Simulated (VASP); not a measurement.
# SbSe5 (P6_3/mmc) in VASP: single point with PBE

Aim: the single point of SbSe5 with PBE.

Program: VASP 6.6.1. These are calculated values, not measurements. Logs are shortened: lines on timing, memory, paths and dates and some standing lists are left out, and cuts for length are marked.

## 1. The cell of the first run

It takes space group P6_3/mmc (No. 194, hexagonal). The conventional cell has a = 7.729 Å, b = 7.729 Å, c = 7.710 Å, α = 90.00°, β = 90.00°, γ = 120.00°. Sb (site symmetry -6m2) has 5 Se at 2.58 to 3.05 Å within 3.4 Å. Se (site symmetry 3m) has 1 Se at 2.54 Å and 1 Sb at 2.58 Å within 3.4 Å. Se (site symmetry mm2) has 2 Se at 2.45 Å and 1 Sb at 3.05 Å within 3.2 Å.

## 2. Single point, PBE

File INCAR:

```
SYSTEM = SbSe5
PREC = Accurate
ENCUT = 500
EDIFF = 1E-6
ISMEAR = 0
SIGMA = 0.2
LREAL = .False.
LASPH = .True.
NELM = 120
ALGO = Normal
ISIF = 2
LWAVE = .False.
LCHARG = .False.
GGA = PE
NBANDS = 47
GGA_COMPAT = .False.
```

File KPOINTS:

```
regular mesh
0
Gamma
  3 3 2
  0 0 0
```

File POSCAR:

```
SbSe5
1.0
    7.7293699232      0.0000000000      0.0000000000
   -3.8646849616      6.6938307087      0.0000000000
    0.0000000000      0.0000000000      7.7102382548
Sb Se
2 10
Direct
    0.3333333333      0.6666666667      0.2500000000
    0.6666666667      0.3333333333      0.7500000000
    0.3333333333      0.6666666667      0.9149085534
    0.3333333333      0.6666666667      0.5850914466
    0.7885584193      0.8942792097      0.2500000000
    0.1057207903      0.8942792097      0.2500000000
    0.1057207903      0.2114415807      0.2500000000
    0.6666666667      0.3333333333      0.4149085534
    0.6666666667      0.3333333333      0.0850914466
    0.8942792097      0.7885584193      0.7500000000
    0.8942792097      0.1057207903      0.7500000000
    0.2114415807      0.1057207903      0.7500000000
```

Potentials or basis: VASP PAW PBE potentials, release 64 (Sb, Se).

Started as:

```bash
$ cat potpaw_PBE.64/Sb/POTCAR potpaw_PBE.64/Se/POTCAR > POTCAR
$ mpirun -np 1 vasp_std > vasp.out
```

OUTCAR:

```text
SYSTEM = SbSe5
   PREC = Accurate
   ENCUT = 500
   EDIFF = 1E-6
   ISMEAR = 0
   LREAL = .False.
   LASPH = .True.
   NELM = 120
   ISIF = 2
   GGA = PE

 ion  position               nearest neighbor table
   1  0.333  0.667  0.250-   3 2.58   4 2.58   7 3.05   6 3.05   5 3.05
   2  0.667  0.333  0.750-   8 2.58   9 2.58  10 3.05  11 3.05  12 3.05
   3  0.333  0.667  0.915-   4 2.54   1 2.58
   4  0.333  0.667  0.585-   3 2.54   1 2.58
   5  0.789  0.894  0.250-   7 2.45   6 2.45   1 3.05
   6  0.106  0.894  0.250-   7 2.45   5 2.45   1 3.05
   7  0.106  0.211  0.250-   5 2.45   6 2.45   1 3.05
   8  0.667  0.333  0.415-   9 2.54   2 2.58
   9  0.667  0.333  0.085-   8 2.54   2 2.58
  10  0.894  0.789  0.750-  11 2.45  12 2.45   2 3.05
  11  0.894  0.106  0.750-  10 2.45  12 2.45   2 3.05
  12  0.211  0.106  0.750-  10 2.45  11 2.45   2 3.05

  LATTYP: Found a hexagonal cell.
 ALAT       =     7.7293699232
 C/A-ratio  =     0.9975248088

  Lattice vectors:

 A1 = (   7.7293699232,   0.0000000000,   0.0000000000)
 A2 = (  -3.8646849616,   6.6938307087,   0.0000000000)
 A3 = (   0.0000000000,   0.0000000000,   7.7102382548)

Analysis of symmetry for initial positions (statically):
=====================================================================
 Subroutine PRICEL returns:
 Original cell was already a primitive cell.

 Routine SETGRP: Setting up the symmetry group for a
 hexagonal supercell.

 Subroutine GETGRP returns: Found 24 space group operations
 (whereof 12 operations were pure point group operations)
 out of a pool of 24 trial point group operations.

The static configuration has the point symmetry D_3d.
 The point group associated with its full space group is D_6h.

Analysis of symmetry for dynamics (positions and initial velocities):
=====================================================================
 Subroutine PRICEL returns:
 Original cell was already a primitive cell.

 Routine SETGRP: Setting up the symmetry group for a
 hexagonal supercell.

 Subroutine GETGRP returns: Found 24 space group operations
 (whereof 12 operations were pure point group operations)
 out of a pool of 24 trial point group operations.

The dynamic configuration has the point symmetry D_3d.
 The point group associated with its full space group is D_6h.

 Subroutine INISYM returns: Found 24 space group operations
 (whereof 12 operations are pure point group operations),
 and found     1 'primitive' translations

----------------------------------------------------------------------------------------

                                     Primitive cell

  volume of cell :     398.9207

  direct lattice vectors                    reciprocal lattice vectors
     7.729369923  0.000000000  0.000000000     0.129376652  0.074695645  0.000000000
    -3.864684962  6.693830709  0.000000000     0.000000000  0.149391289  0.000000000
     0.000000000  0.000000000  7.710238255     0.000000000  0.000000000  0.129697678

  length of vectors
     7.729369923  7.729369923  7.710238255     0.149391289  0.149391289  0.129697678

  position of ions in fractional coordinates (direct lattice)
     0.333333333  0.666666667  0.250000000
     0.666666667  0.333333333  0.750000000
     0.333333333  0.666666667  0.914908553
     0.333333333  0.666666667  0.585091447
     0.788558419  0.894279210  0.250000000
     0.105720790  0.894279210  0.250000000
     0.105720790  0.211441581  0.250000000
     0.666666667  0.333333333  0.414908553
     0.666666667  0.333333333  0.085091447
     0.894279210  0.788558419  0.750000000
     0.894279210  0.105720790  0.750000000
     0.211441581  0.105720790  0.750000000

  ion indices of the primitive-cell ions
   primitive index   ion index
                 1           1
                 2           2
                 3           3
                 4           4
                 5           5
                 6           6
                 7           7
                 8           8
                 9           9
                10          10
                11          11
                12          12

----------------------------------------------------------------------------------------

 KPOINTS: regular mesh

Automatic generation of k-mesh.
 Grid dimensions read from file:
 generate k-points for:    3    3    2

 Generating k-lattice:

  Cartesian coordinates                     Fractional coordinates (reciprocal lattice)
     0.043125551  0.024898548  0.000000000     0.333333333  0.000000000  0.000000000
     0.000000000  0.049797096  0.000000000     0.000000000  0.333333333  0.000000000
     0.000000000  0.000000000  0.064848839     0.000000000  0.000000000  0.500000000

  Length of vectors
     0.049797096  0.049797096  0.064848839

  Shift w.r.t. Gamma in fractional coordinates (k-lattice)
     0.000000000  0.000000000  0.000000000

 Subroutine IBZKPT returns following result:
 ===========================================

 Found      6 irreducible k-points:

 Following reciprocal coordinates:
            Coordinates               Weight
  0.000000  0.000000  0.000000      1.000000
  0.333333 -0.000000  0.000000      6.000000
  0.333333  0.333333  0.000000      2.000000
  0.000000  0.000000  0.500000      1.000000
  0.333333 -0.000000  0.500000      6.000000
  0.333333  0.333333  0.500000      2.000000
   k-points           NKPTS =      6   k-points in BZ     NKDIM =      6   number of bands    NBANDS=     47
   number of dos      NEDOS =    301   number of ions     NIONS =     12
   total plane-waves  NPLWV = 175616
   dimension x,y,z NGX =    56 NGY =   56 NGZ =   56
   dimension x,y,z NGXF=   112 NGYF=  112 NGZF=  112
   ions per type =               2  10
   NGX,Y,Z   is equivalent  to a cutoff of  12.04, 12.04, 12.07 a.u.
   NGXF,Y,Z  is equivalent  to a cutoff of  24.09, 24.09, 24.15 a.u.
 SYSTEM =  SbSe5
   PREC   = accura    normal or accurate (medium, high low for compatibility)
   ISTART =      0    job   : 0-new  1-cont  2-samecut
   ICHARG =      2    charge: 1-file 2-atom 10-const
   ISPIN  =      1    spin polarized calculation?
   LNONCOLLINEAR =      F non collinear calculations
   LSORBIT =      F    spin-orbit coupling
   LASPH  =      T    aspherical Exc in radial PAW
   ENCUT  =  500.0 eV  36.75 Ry    6.06 a.u.  14.09 14.09 14.06*2*pi/ulx,y,z
   NELM   =    120;   NELMIN=  2; NELMDL= -5     # of ELM steps
   EDIFF  = 0.1E-05   stopping-criterion for ELM
   LREAL  =      F    real-space projection
   EDIFFG = 0.1E-04   stopping-criterion for IOM
   NSW    =      0    number of steps for IOM
   IBRION =     -1    ionic relax: 0-MD 1-quasi-New 2-CG
   NFREE  =      0    steps in history (QN), initial steepest desc. (CG)
   ISIF   =      2    stress and relaxation
   ISYM   =      2    0-nonsym 1-usesym 2-fastsym
   POTIM  = 0.5000    time-step for ionic-motion
   TEBEG  =    0.0;   TEEND  =   0.0 temperature during run
   PSTRESS=    0.0 pullay stress
   NELECT =      70.0000    total number of electrons
   NUPDOWN=      -1.0000    fix difference up-down
   EMIN   =  10.00;   EMAX   =-10.00  energy-range for DOS
   EFERMI =   0.00;   METHOD = LEGACY
   ISMEAR =     0;   SIGMA  =   0.20  broadening in eV -4-tet -1-fermi 0-gaus
   EFERMI_NEDOS =   21; number of points for ismear=-14 and -15
   IALGO  =     38    algorithm
   IMIX   =      4    mixing-type and parameters
     AMIX     =   0.40;   BMIX     =  1.00
     AMIX_MAG =   1.60;   BMIX_MAG =  1.00
  volume/ion in A,a.u.               =      33.24       224.34
  Fermi-wavevector in a.u.,A,eV,Ry     =   0.916527  1.731985 11.429192  0.840022
  Thomas-Fermi vector in A             =   2.041393
   LORBIT       =      0    0 simple, 1 ext, 2 COOP (PROOUT), +10 PAW based schemes
   GGA     = PE    functional components
   LHFCALC =     F    Hartree Fock is set to
   AEXX    =    0.0000 exact exchange contribution
   IVDW    =     0    specifies the selected vdW correction
   LEPSILON=     F    determine dielectric tensor
   LRPA    =     F    only Hartree local field effects (RPA)
 non-spin polarized calculation
 Gauss-broadening in eV      SIGMA  =   0.20
  energy-cutoff  :      500.00
  volume of cell :      398.92
 maximum number of plane-waves:     10204
   NGX = 29   NGY = 29   NGZ = 29

 number of electron      70.0000003 magnetization

 Free energy of the ion-electron system (eV)
  ---------------------------------------------------
  ext. energy  EPLUGINS =         0.00000000
  ---------------------------------------------------
  free energy    TOTEN  =       -38.23226274 eV

  energy without entropy =      -38.00975763  energy(sigma->0) =      -38.12101019

 E-fermi :   1.7854     XC(G=0):  -8.1651

 val. band max:        1.6691266555   @ k =   0.3333  -0.0000   0.0000
 cond. band min:       1.7976662692   @ k =   0.3333   0.3333   0.0000
 fundamental gap:      0.1285396136
 Fermi energy:         1.7853813382

 k-point     1 :       0.0000    0.0000    0.0000
  band No.  band energies     occupation
      1     -13.6957      2.00000
      2     -13.5051      2.00000
      3     -11.5057      2.00000
      4     -11.4274      2.00000
      5     -10.2290      2.00000
      6     -10.2290      2.00000
[... 39 lines left out ...]
     46       4.7023      0.00000
     47       6.2646      0.00000

 k-point     2 :       0.3333   -0.0000    0.0000
  band No.  band energies     occupation
      1     -13.6738      2.00000
      2     -13.4923      2.00000
      3     -11.5632      2.00000
      4     -11.4695      2.00000
      5     -10.2335      2.00000
      6     -10.2242      2.00000
[... 192 lines left out ...]
 k-point     6 :       0.3333    0.3333    0.5000
  band No.  band energies     occupation
      1     -13.5761      2.00000
      2     -13.5761      2.00000
      3     -11.3204      2.00000
      4     -11.3204      2.00000
      5     -10.6761      2.00000
      6     -10.6761      2.00000
[... 39 lines left out ...]
     46       5.7333      0.00000
     47       6.0354      0.00000

------------------------ aborting loop because EDIFF is reached ----------------------------------------

  FORCE on cell =-STRESS in cart. coord.  units (eV):
  Direction    XX          YY          ZZ          XY          YZ          ZX
  --------------------------------------------------------------------------------------
  -------------------------------------------------------------------------------------
  Total        0.1205738      0.1205738     -0.5057980      0.0000000      0.0000000      0.0000000
  in kB        0.4842581      0.4842581     -2.0314264      0.0000000      0.0000000      0.0000000
  external PRESSURE =      -0.3543034 kB  Pullay stress =       0.0000000 kB

 VOLUME and BASIS-vectors are now :
 -----------------------------------------------------------------------------
  energy-cutoff  :      500.00
  volume of cell :      398.92
      direct lattice vectors                 reciprocal lattice vectors
     7.729369923  0.000000000  0.000000000     0.129376652  0.074695645  0.000000000
    -3.864684962  6.693830709  0.000000000     0.000000000  0.149391289  0.000000000
     0.000000000  0.000000000  7.710238255     0.000000000  0.000000000  0.129697678

 POSITION                                       TOTAL-FORCE (eV/Angst)
 -----------------------------------------------------------------------------------
     -0.00000      4.46255      1.92756        -0.000000      0.000000      0.000000
      3.86468      2.23128      5.78268         0.000000     -0.000000      0.000000
     -0.00000      4.46255      7.05416        -0.000000     -0.000000     -0.068560
     -0.00000      4.46255      4.51119         0.000000     -0.000000      0.068560
      2.63895      5.98615      1.92756         0.015171      0.008759      0.000000
     -2.63895      5.98615      1.92756        -0.015171      0.008759      0.000000
     -0.00000      1.41535      1.92756         0.000000     -0.017518     -0.000000
      3.86468      2.23128      3.19904         0.000000      0.000000     -0.068560
      3.86468      2.23128      0.65608         0.000000     -0.000000      0.068560
      3.86468      5.27848      5.78268        -0.000000      0.017518      0.000000
      6.50364      0.70768      5.78268         0.015171     -0.008759     -0.000000
      1.22573      0.70768      5.78268        -0.015171     -0.008759     -0.000000
 -----------------------------------------------------------------------------------
    total drift:                               -0.000000      0.000000      0.000000

  FREE ENERGIE OF THE ION-ELECTRON SYSTEM (eV)
  ---------------------------------------------------
  free  energy   TOTEN  =       -38.2322627446 eV

  energy  without entropy=      -38.0097576269  energy(sigma->0) =      -38.12101019
```

Wall time 90 s (1 thread of Intel Xeon 8481C, shared host); peak memory 0.44 GiB.

What came out:

- Free energy: -38.2323 eV
- Pressure: 0.0 GPa
- Largest force: 0.069 eV/Å
- Band gap on the k mesh: zero (bands 35 and 36 overlap by 0.81 eV)

Forces in eV/Å, atoms in the order of the input:
```
Sb   0.000  0.000  0.000
Sb   0.000  0.000  0.000
Se   0.000  0.000 -0.069
Se   0.000  0.000  0.069
Se   0.015  0.009  0.000
Se  -0.015  0.009  0.000
Se   0.000 -0.018  0.000
Se   0.000  0.000 -0.069
Se   0.000  0.000  0.069
Se   0.000  0.018  0.000
Se   0.015 -0.009  0.000
Se  -0.015 -0.009  0.000
```

Stress tensor (GPa, compression positive):
```
 0.05  0.00  0.00
 0.00  0.05  0.00
 0.00  0.00 -0.20
```

Caveat: the k points lie up to 0.41 Å⁻¹ apart, too coarse for converged energies and pressures of a metal; spin-orbit coupling is left out, which moves the levels of the heavy elements.

The gap in the log of VASP goes by the Fermi energy; the results here count the filled bands.